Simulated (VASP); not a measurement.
Crystal: In3B2H3.

```
In B H
1.0
     5.23711    0.00000    0.00000
    -2.61856    4.53547    0.00000
     0.00000    0.00000    4.18627
In B H
3 2 3
Direct
  0.65333 0.82667 0.00000
  0.17333 0.82667 0.00000
  0.17333 0.34667 0.00000
  0.00000 0.00000 0.50000
  0.66667 0.33333 0.00000
  0.01255 0.50627 0.50000
  0.49373 0.50627 0.50000
  0.49373 0.98745 0.50000
```

The cell was generated, and may not be a known phase.

```yaml
Program: VASP 6.6.1
Task: relaxation of cell and atoms
Functional: PBE
Potentials_or_basis: VASP PAW PBE potentials, release 64 (In_d, B, H)
Cutoff: 500 eV
k_mesh: 3 × 3 × 3
Occupations: gaussian, width 0.15 eV
Spin: no spin polarisation
```

At the start: pressure 16.9 GPa; volume 12.43 Å³/atom.

Task: Where does the relaxation end?

Result: Over 33 steps the energy falls by 787.7 meV/atom and the volume is 13.39 Å³/atom (+7.7 %); space group P-6m2 (No. 187, to 0.1 Å) before and after.

Step by step:
```csv
step,energy change (eV),largest force (eV/Å),pressure (GPa),volume (Å³)
1,0.0000,2.5719,16.92,99.44
2,-1.7562,1.7467,-0.84,119.06
3,-1.7624,1.8291,-1.30,120.17
4,-2.9013,0.2949,-6.18,122.95
5,-3.2273,0.1138,-6.81,123.92
6,-3.6203,0.0917,-7.05,125.25
7,-3.6696,0.3339,-7.11,125.52
8,-3.9821,0.3924,-1.03,110.67
9,-3.9961,0.3938,-2.33,112.97
10,-4.1163,0.1139,-0.75,109.39
11,-4.1340,0.2928,0.95,106.39
12,-4.1398,0.1394,0.27,107.49
13,-4.1399,0.1596,0.36,107.34
14,-4.1467,0.1226,-0.02,107.66
15,-4.1467,0.1227,-0.01,107.65
16,-4.1512,0.1288,-0.12,107.72
17,-4.1631,0.1553,-0.44,107.93
18,-4.1822,0.3692,-1.07,108.35
19,-4.2323,0.7566,-2.17,109.18
20,-4.6104,1.5077,-4.31,110.76
21,-4.8170,2.9696,-2.32,113.66
22,-4.9638,2.1312,-4.29,111.90
23,-5.0809,2.4817,-3.42,112.80
24,-5.0815,2.4134,-3.55,112.66
25,-5.1721,2.2669,-3.50,112.25
26,-5.4143,1.8729,-3.33,111.02
27,-5.8149,1.3153,-3.03,108.58
28,-6.1987,0.4224,1.07,103.72
29,-6.2321,0.3884,0.95,104.12
30,-6.2787,0.2783,0.83,105.28
31,-6.2913,0.2056,0.27,106.10
32,-6.2985,0.0852,-0.60,107.45
33,-6.3013,0.0237,-0.26,107.09
```

Final structure:
```
CELL_PARAMETERS angstrom
6.65395 0.00000 0.00000
-3.32698 5.76249 0.00000
0.00000 0.00000 2.79286
ATOMIC_POSITIONS crystal
In 0.65626 0.82813 0.00000
In 0.17187 0.82813 0.00000
In 0.17187 0.34374 0.00000
B 0.00000 0.00000 0.50000
B 0.66667 0.33333 0.00000
H 0.82815 0.41408 0.50000
H 0.58592 0.41408 0.50000
H 0.58592 0.17185 0.50000
```

Caveat: the k points lie up to 0.75 Å⁻¹ apart in the final cell; a cell axis changed by over 15 % at a fixed basis, so the end point is rough.

Run time: the PBE cell relaxation behind this (8 atoms in its input) took 19 min of wall time on one MPI rank of Intel Xeon 8259CL. Launch command: `mpirun -np 1 vasp_std > vasp.out`. The host was shared, so the time is rough.
